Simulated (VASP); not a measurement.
A run of VASP 6.6.1 is set up as follows.

The input POSCAR:

```
Ni3Ge
1.0
    3.4921308755      0.0330371922      0.0133476459
    0.0330371922      3.5189143404     -0.0344976617
    0.0133476459     -0.0344976617      3.5199447481
Ni Ge
3 1
Direct
    0.4739496166      0.0232595574      0.5124385135
   -0.0224428142      0.4625648026      0.4958186937
    0.4663278887      0.5002115001     -0.0363427871
   -0.0032233850      0.0275891387     -0.0046931609
```

INCAR.step1

```
  PREC = Accurate
  ENCUT = 520
  ISMEAR = 0
  SIGMA = 0.1
  LREAL = False
  LASPH = True
  NELM = 100
  NBANDS = 30
  GGA = PE
  ALGO = Normal
  EDIFF = 1E-4
  LWAVE = True
  LCHARG = False
```

File INCAR.step2:

```
  PREC = Accurate
  ENCUT = 520
  EDIFF = 1E-6
  ISMEAR = 0
  SIGMA = 0.1
  LREAL = False
  LASPH = True
  NELM = 100
  ALGO = Normal
  ISIF = 2
  LWAVE = False
  LCHARG = True
  METAGGA = R2SCAN
  LMIXTAU = True
  LELF = True
  LVHAR = True
  NBANDS = 30
  ISTART = 1
```

File KPOINTS:

```
Automatic mesh
0
Gamma
  2 2 2
```

Potentials or basis: VASP PAW PBE potentials, release 64 (Ni, Ge_d).

Launch:

```console
$ cat potpaw_PBE.64/Ni/POTCAR potpaw_PBE.64/Ge_d/POTCAR > POTCAR
$ cp INCAR.step1 INCAR
$ mpirun -np 1 vasp_std > vasp.out
$ cp INCAR.step2 INCAR
$ mpirun -np 1 vasp_std > vasp.out
```

Problem. Estimate the largest force.

Solution. 2.774 eV/Å.

Problem. Estimate the pressure.

Solution. 8.3 GPa.

Problem. What does it give for the band gap on the k mesh?

Solution. Zero (bands 22 and 23 overlap by 0.22 eV).

Stress tensor (GPa, compression positive):
```
 9.98 -1.99 -1.34
-1.99  5.91  4.29
-1.34  4.29  9.03
```

Caveat: the k points lie up to 0.90 Å⁻¹ apart, too coarse for converged energies, forces and pressures; the PAW data sets were made with another functional, which shifts forces and pressure a little. Spin polarisation is off, so any magnetic state and its effect on volume and gap are missing.

Run time: the r2SCAN single point behind this (4 atoms in its input) took 70 s on one MPI rank of Intel Xeon Platinum 8259CL (Skylake/Cascade Lake). The host was shared with other jobs.
